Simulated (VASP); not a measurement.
# Al (Fm-3m) in VASP: single point with LDA

Aim: the single point of Al with LDA.

Program: VASP 6.6.1. These are calculated values, not measurements. Logs are shortened: lines on timing, memory, paths and dates and some standing lists are left out, and cuts for length are marked.

## 1. The cell of the first run

The structure is cubic, space group Fm-3m (No. 225). The conventional cell has a = 4.040 Å, b = 4.040 Å, c = 4.040 Å, α = 90.00°, β = 90.00°, γ = 90.00°. Al (site symmetry m-3m) has 12 Al at 2.86 Å within 3.8 Å.

## 2. Single point, LDA

INCAR reads:

```
  PREC = Accurate
  ENCUT = 500
  EDIFF = 1E-6
  ISMEAR = -1
  SIGMA = 0.0816
  LREAL = F
  LASPH = T
  NELM = 120
  ALGO = Normal
  ISIF = 2
  LWAVE = F
  LCHARG = F
  NBANDS = 14
  GGA_COMPAT = F
```

KPOINTS reads:

```
regular mesh
0
Gamma
  6 6 6
```

POSCAR reads:

```
Al
1.0
    4.0399333388      0.0000000000      0.0000000000
    0.0000000000      4.0399333388      0.0000000000
    0.0000000000      0.0000000000      4.0399333388
Al
4
Direct
    0.0000000000      0.0000000000      0.0000000000
    0.5000000000      0.5000000000      0.0000000000
    0.5000000000      0.0000000000      0.5000000000
    0.0000000000      0.5000000000      0.5000000000
```

Potentials or basis: VASP PAW LDA potentials, release 64 (Al).

Run with:

```bash
$ cat potpaw_LDA.64/Al/POTCAR > POTCAR
$ mpirun -np 1 vasp_std > vasp.out
```

OUTCAR:

```text
PREC = Accurate
   ENCUT = 500
   EDIFF = 1E-6
   ISMEAR = -1
   LREAL = F
   LASPH = T
   NELM = 120
   ISIF = 2

 ion  position               nearest neighbor table
   1  0.000  0.000  0.000-   2 2.86   3 2.86   4 2.86   3 2.86   4 2.86   2 2.86   4 2.86   4 2.86
                             2 2.86   3 2.86   3 2.86   2 2.86
   2  0.500  0.500  0.000-   1 2.86   3 2.86   4 2.86   3 2.86   4 2.86   1 2.86   3 2.86   3 2.86
                             1 2.86   4 2.86   4 2.86   1 2.86
   3  0.500  0.000  0.500-   1 2.86   2 2.86   4 2.86   1 2.86   2 2.86   2 2.86   4 2.86   2 2.86
                             1 2.86   4 2.86   1 2.86   4 2.86
   4  0.000  0.500  0.500-   1 2.86   2 2.86   3 2.86   1 2.86   2 2.86   1 2.86   3 2.86   1 2.86
                             2 2.86   3 2.86   2 2.86   3 2.86

  LATTYP: Found a simple cubic cell.
 ALAT       =     4.0399333388

  Lattice vectors:

 A1 = (   4.0399333388,   0.0000000000,   0.0000000000)
 A2 = (   0.0000000000,   4.0399333388,   0.0000000000)
 A3 = (   0.0000000000,   0.0000000000,   4.0399333388)

Analysis of symmetry for initial positions (statically):
=====================================================================
 Subroutine PRICEL returns following result:

  LATTYP: Found a face centered cubic cell.
 ALAT       =     4.0399333388

  Lattice vectors:

 A1 = (   2.0199666694,  -2.0199666694,   0.0000000000)
 A2 = (   2.0199666694,   0.0000000000,   2.0199666694)
 A3 = (   0.0000000000,  -2.0199666694,   2.0199666694)

   4 primitive cells build up your supercell.

 Routine SETGRP: Setting up the symmetry group for a
 simple cubic supercell.

 Subroutine GETGRP returns: Found 48 space group operations
 (whereof 48 operations were pure point group operations)
 out of a pool of 48 trial point group operations.

The static configuration has the point symmetry O_h .

Analysis of symmetry for dynamics (positions and initial velocities):
=====================================================================
 Subroutine PRICEL returns following result:

  LATTYP: Found a face centered cubic cell.
 ALAT       =     4.0399333388

  Lattice vectors:

 A1 = (   2.0199666694,  -2.0199666694,   0.0000000000)
 A2 = (   2.0199666694,   0.0000000000,   2.0199666694)
 A3 = (   0.0000000000,  -2.0199666694,   2.0199666694)

   4 primitive cells build up your supercell.

 Routine SETGRP: Setting up the symmetry group for a
 simple cubic supercell.

 Subroutine GETGRP returns: Found 48 space group operations
 (whereof 48 operations were pure point group operations)
 out of a pool of 48 trial point group operations.

The dynamic configuration has the point symmetry O_h .

 Subroutine INISYM returns: Found 48 space group operations
 (whereof 48 operations are pure point group operations),
 and found     4 'primitive' translations

----------------------------------------------------------------------------------------

                                     Primitive cell

  volume of cell :      16.4840

  direct lattice vectors                    reciprocal lattice vectors
     2.019966669 -2.019966669  0.000000000     0.247528837 -0.247528837 -0.247528837
     2.019966669  0.000000000  2.019966669     0.247528837  0.247528837  0.247528837
     0.000000000 -2.019966669  2.019966669    -0.247528837 -0.247528837  0.247528837

  length of vectors
     2.856664259  2.856664259  2.856664259     0.428732522  0.428732522  0.428732522

  position of ions in fractional coordinates (direct lattice)
     0.000000000  0.000000000  0.000000000

  ion indices of the primitive-cell ions
   primitive index   ion index
                 1           1

----------------------------------------------------------------------------------------

 KPOINTS: regular mesh

Automatic generation of k-mesh.
 Grid dimensions read from file:
 generate k-points for:    6    6    6

 Generating k-lattice:

  Cartesian coordinates                     Fractional coordinates (reciprocal lattice)
     0.041254806  0.000000000  0.000000000     0.166666667  0.000000000  0.000000000
     0.000000000  0.041254806  0.000000000     0.000000000  0.166666667  0.000000000
     0.000000000  0.000000000  0.041254806     0.000000000  0.000000000  0.166666667

  Length of vectors
     0.041254806  0.041254806  0.041254806

  Shift w.r.t. Gamma in fractional coordinates (k-lattice)
     0.000000000  0.000000000  0.000000000

 Subroutine IBZKPT returns following result:
 ===========================================

 Found     20 irreducible k-points:

 Following reciprocal coordinates:
            Coordinates               Weight
  0.000000  0.000000  0.000000      1.000000
  0.166667  0.000000  0.000000      6.000000
  0.333333  0.000000  0.000000      6.000000
  0.500000  0.000000  0.000000      3.000000
  0.166667  0.166667  0.000000     12.000000
  0.333333  0.166667  0.000000     24.000000
[... 12 lines left out ...]
  0.500000  0.500000  0.333333      6.000000
  0.500000  0.500000  0.500000      1.000000
   k-points           NKPTS =     20   k-points in BZ     NKDIM =     20   number of bands    NBANDS=     14
   number of dos      NEDOS =    301   number of ions     NIONS =      4
   total plane-waves  NPLWV =  27000
   dimension x,y,z NGX =    30 NGY =   30 NGZ =   30
   dimension x,y,z NGXF=    60 NGYF=   60 NGZF=   60
   ions per type =               4
   NGX,Y,Z   is equivalent  to a cutoff of  12.35, 12.35, 12.35 a.u.
   NGXF,Y,Z  is equivalent  to a cutoff of  24.69, 24.69, 24.69 a.u.
 SYSTEM =  unknown system
   PREC   = accura    normal or accurate (medium, high low for compatibility)
   ISTART =      0    job   : 0-new  1-cont  2-samecut
   ICHARG =      2    charge: 1-file 2-atom 10-const
   ISPIN  =      1    spin polarized calculation?
   LNONCOLLINEAR =      F non collinear calculations
   LSORBIT =      F    spin-orbit coupling
   LASPH  =      T    aspherical Exc in radial PAW
   ENCUT  =  500.0 eV  36.75 Ry    6.06 a.u.   7.37  7.37  7.37*2*pi/ulx,y,z
   NELM   =    120;   NELMIN=  2; NELMDL= -5     # of ELM steps
   EDIFF  = 0.1E-05   stopping-criterion for ELM
   LREAL  =      F    real-space projection
   EDIFFG = 0.1E-04   stopping-criterion for IOM
   NSW    =      0    number of steps for IOM
   IBRION =     -1    ionic relax: 0-MD 1-quasi-New 2-CG
   NFREE  =      0    steps in history (QN), initial steepest desc. (CG)
   ISIF   =      2    stress and relaxation
   ISYM   =      2    0-nonsym 1-usesym 2-fastsym
   POTIM  = 0.5000    time-step for ionic-motion
   TEBEG  =    0.0;   TEEND  =   0.0 temperature during run
   PSTRESS=    0.0 pullay stress
   NELECT =      12.0000    total number of electrons
   NUPDOWN=      -1.0000    fix difference up-down
   EMIN   =  10.00;   EMAX   =-10.00  energy-range for DOS
   EFERMI =   0.00;   METHOD = LEGACY
   ISMEAR =    -1;   SIGMA  =   0.08  broadening in eV -4-tet -1-fermi 0-gaus
   EFERMI_NEDOS =   21; number of points for ismear=-14 and -15
   IALGO  =     38    algorithm
   IMIX   =      4    mixing-type and parameters
     AMIX     =   0.40;   BMIX     =  1.00
     AMIX_MAG =   1.60;   BMIX_MAG =  1.00
  volume/ion in A,a.u.               =      16.48       111.24
  Fermi-wavevector in a.u.,A,eV,Ry     =   0.927743  1.753180 11.710632  0.860707
  Thomas-Fermi vector in A             =   2.053845
   LORBIT       =      0    0 simple, 1 ext, 2 COOP (PROOUT), +10 PAW based schemes
   GGA     = CA    functional components
   LHFCALC =     F    Hartree Fock is set to
   AEXX    =    0.0000 exact exchange contribution
   IVDW    =     0    specifies the selected vdW correction
   LEPSILON=     F    determine dielectric tensor
   LRPA    =     F    only Hartree local field effects (RPA)
 non-spin polarized calculation
  energy-cutoff  :      500.00
  volume of cell :       65.94
 maximum number of plane-waves:      1743
 NGX is ok and might be reduce to    30

 number of electron      12.0000000 magnetization

 Free energy of the ion-electron system (eV)
  ---------------------------------------------------
  ext. energy  EPLUGINS =         0.00000000
  ---------------------------------------------------
  free energy    TOTEN  =       -16.84575997 eV

  energy without entropy =      -16.81475284  energy(sigma->0) =      -16.83025641

 E-fermi :   7.6561     XC(G=0): -10.3469

 val. band max:        7.5642309117   @ k =   0.3333   0.3333   0.1667
 cond. band min:       7.8950932514   @ k =   0.5000   0.3333   0.0000
 fundamental gap:      0.3308623398
 Fermi energy:         7.6560784508

 k-point     1 :       0.0000    0.0000    0.0000
  band No.  band energies     occupation
      1      -3.3052      2.00000
      2       4.9026      2.00000
      3       4.9026      2.00000
      4       4.9026      2.00000
      5       6.1865      2.00000
      6       6.1865      2.00000
      7       6.1865      2.00000
      8      13.1003      0.00000
      9      13.1003      0.00000
     10      13.1003      0.00000
     11      13.3398      0.00000
     12      13.3398      0.00000
     13      13.3398      0.00000
     14      13.3398      0.00000

 k-point     2 :       0.1667    0.0000    0.0000
  band No.  band energies     occupation
      1      -3.0540      2.00000
      2       2.8222      2.00000
      3       5.1322      2.00000
      4       5.1322      2.00000
      5       6.4298      2.00000
      6       6.4298      2.00000
      7       8.7006      0.00001
      8      10.6689      0.00000
      9      10.6689      0.00000
     10      12.0030      0.00000
     11      12.0030      0.00000
     12      13.3480      0.00000
     13      13.5522      0.00000
     14      13.5522      0.00000
[... 275 lines left out ...]
      1       2.1185      2.00000
      2       2.1185      2.00000
      3       2.1185      2.00000
      4       2.1185      2.00000
      5       5.0006      2.00000
      6       5.0006      2.00000
      7       5.0006      2.00000
      8       5.0006      2.00000
      9      16.1330      0.00000
     10      16.1330      0.00000
     11      16.1330      0.00000
     12      16.1330      0.00000
     13      18.0595      0.00000
     14      18.0595      0.00000

 k-point    20 :       0.5000    0.5000    0.5000
  band No.  band energies     occupation
      1       3.2493      2.00000
      2       3.2493      2.00000
      3       3.2493      2.00000
      4       3.2493      2.00000
      5       3.4054      2.00000
      6       3.4054      2.00000
      7       3.4054      2.00000
      8       3.4054      2.00000
      9      19.0471      0.00000
     10      19.0472      0.00000
     11      19.0472      0.00000
     12      19.0474      0.00000
     13      19.0481      0.00000
     14      19.0502      0.00000

------------------------ aborting loop because EDIFF is reached ----------------------------------------

  FORCE on cell =-STRESS in cart. coord.  units (eV):
  Direction    XX          YY          ZZ          XY          YZ          ZX
  --------------------------------------------------------------------------------------
  -------------------------------------------------------------------------------------
  Total       -1.1838939     -1.1838939     -1.1838939      0.0000000      0.0000000     -0.0000000
  in kB      -28.7674092    -28.7674092    -28.7674092      0.0000000      0.0000000     -0.0000000
  external PRESSURE =     -28.7674092 kB  Pullay stress =       0.0000000 kB

 VOLUME and BASIS-vectors are now :
 -----------------------------------------------------------------------------
  energy-cutoff  :      500.00
  volume of cell :       65.94
      direct lattice vectors                 reciprocal lattice vectors
     4.039933339  0.000000000  0.000000000     0.247528837  0.000000000  0.000000000
     0.000000000  4.039933339  0.000000000     0.000000000  0.247528837  0.000000000
     0.000000000  0.000000000  4.039933339     0.000000000  0.000000000  0.247528837

 POSITION                                       TOTAL-FORCE (eV/Angst)
 -----------------------------------------------------------------------------------
      0.00000      0.00000      0.00000        -0.000000     -0.000000     -0.000000
      2.01997      2.01997      0.00000         0.000000      0.000000      0.000000
      2.01997      0.00000      2.01997        -0.000000      0.000000     -0.000000
      0.00000      2.01997      2.01997        -0.000000     -0.000000      0.000000
 -----------------------------------------------------------------------------------
    total drift:                               -0.000000     -0.000000     -0.000000

  FREE ENERGIE OF THE ION-ELECTRON SYSTEM (eV)
  ---------------------------------------------------
  free  energy   TOTEN  =       -16.8457599694 eV

  energy  without entropy=      -16.8147528426  energy(sigma->0) =      -16.83025641
```

Wall time 14 s (1 thread of AMD EPYC 7R43 (Zen 3), shared host); peak memory 0.1 GiB.

What came out:

| Property | Result |
| --- | --- |
| Free energy | -16.8458 eV |
| Pressure | -2.9 GPa |
| Band gap on the k mesh | zero (bands 6 and 7 overlap by 5.64 eV) |

The gap in the log of VASP goes by the Fermi energy; the results here count the filled bands.